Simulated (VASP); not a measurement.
Write the native input for VASP 6.6.1 that does the following.

```yaml
Task: single point
Functional: PBEsol
Potentials_or_basis: VASP PAW PBE potentials, release 64 (Ni, Ge_d)
Cutoff: 520 eV
k_mesh: 14 × 14 × 14
Occupations: gaussian, width 0.1 eV
Spin: no spin polarisation
Dipole_correction: no
Further_INCAR_settings: ALGO = Fast; EDIFF = 1e-06; NBANDS = 30
```

The structure of Ni3Ge lies in POSCAR:

```
Ni3Ge
1.0
    3.4191668471      0.0000000000      0.0000000000
    0.0000000000      3.5648845531      0.0000000000
    0.0000000000      0.0000000000      3.5648845531
Ni Ge
3 1
Direct
    0.5000000000      0.0000000000      0.5000000000
    0.0000000000      0.5000000000      0.5000000000
    0.5000000000      0.5000000000      0.0000000000
    0.0000000000      0.0000000000      0.0000000000
```

This cell differs from its parent crystal: uniaxial strain along a: -3.0 %, then relaxed in part.

These files were run (other wordings do the same):

INCAR

```
PREC = Accurate ; ENCUT = 520
EDIFF = 1E-6 ; ISMEAR = 0
SIGMA = 0.1 ; LREAL = False
LASPH = True ; NELM = 100
ALGO = Fast ; ISIF = 2
LWAVE = False ; LCHARG = True
GGA = PS ; LELF = True
LVHAR = True ; NBANDS = 30
```

KPOINTS

```
regular mesh
0
Gamma
  14 14 14
```

Potentials or basis: VASP PAW PBE potentials, release 64 (Ni, Ge_d).

Launch:

```bash
$ cat potpaw_PBE.64/Ni/POTCAR potpaw_PBE.64/Ge_d/POTCAR > POTCAR
$ mpirun -np 1 vasp_std > vasp.out
```

Results of the run:

| Quantity | Value |
| --- | --- |
| Pressure | 2.1 GPa |
| Band gap on the k mesh | zero (bands 22 and 23 overlap by 0.33 eV) |

Caveat: the cell differs from its parent crystal (uniaxial strain along a: -3.0 %, then relaxed in part); the stress differs along the axes, from 0 to 6 GPa; the PAW data sets were made with another functional, which shifts forces and pressure a little.

Run time: 3 min on 1 thread of Intel(R) Xeon(R) 6975P-C (Granite Rapids) (shared host), peak memory 0.41 GiB.
